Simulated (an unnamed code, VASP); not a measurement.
## HfN in VASP and in the unnamed code

```
CELL_PARAMETERS angstrom
0.00000 2.45773 2.45773
2.82639 0.00000 2.45773
2.82639 2.45773 0.00000
ATOMIC_POSITIONS crystal
Hf 0.00000 0.00000 0.00000
N 0.75000 0.75000 0.75000
```

Change from the starting cell: strain +0.1500 x Voigt [1, 0, 0, 0, 0, 0], atoms carried along.

Alike in both runs: task single point; functional PBE; k mesh 22 × 22 × 22; occupations gaussian, width 0.15 eV; no spin polarisation.

|  | VASP | unnamed code |
| --- | --- | --- |
| version | VASP 6.6.1 | unnamed code |
| potentials or method | VASP PAW PBE potentials, release 64 (Hf_pv, N) | scalar-relativistic, plane waves, PAW |
| plane-wave cutoff (eV) | 520 | 420 |
| valence electrons in the cell | 15 | 31 |

The unnamed code gave:

| Property | Result |
| --- | --- |
| gap on the k mesh at the Fermi level (eV) | none |
| pressure (GPa) | -20.3 |
| traceless stress, the component that is largest in VASP (GPa) | -14.01 |

Task: What did VASP give for the same quantities?

Result: gap on the k mesh at the Fermi level (eV): none; pressure (GPa): -21.3; traceless stress, the component that is largest in VASP (GPa): -14.11.

A gap of «none» marks a metal or a gap that the smearing closes. VASP's potentials hold 15 valence electrons a cell and the unnamed code's 31, so a difference there can come from the potentials and not from the codes.

Neither program's run includes spin-orbit coupling.

Time and hardware:

- unnamed code: 37 s of wall time on 1 thread of an Arm Neoverse V2, started by `dft run input.yaml --threads 1 --pin off --max-ram 2560MiB --backend cpu --events-out ev --progress --plain --runs-dir out`.

Each run was timed once on a shared host, so it is rough. A run may also have computed things that aren't shown. The unnamed code was a development build. These times show the scale of the cost.
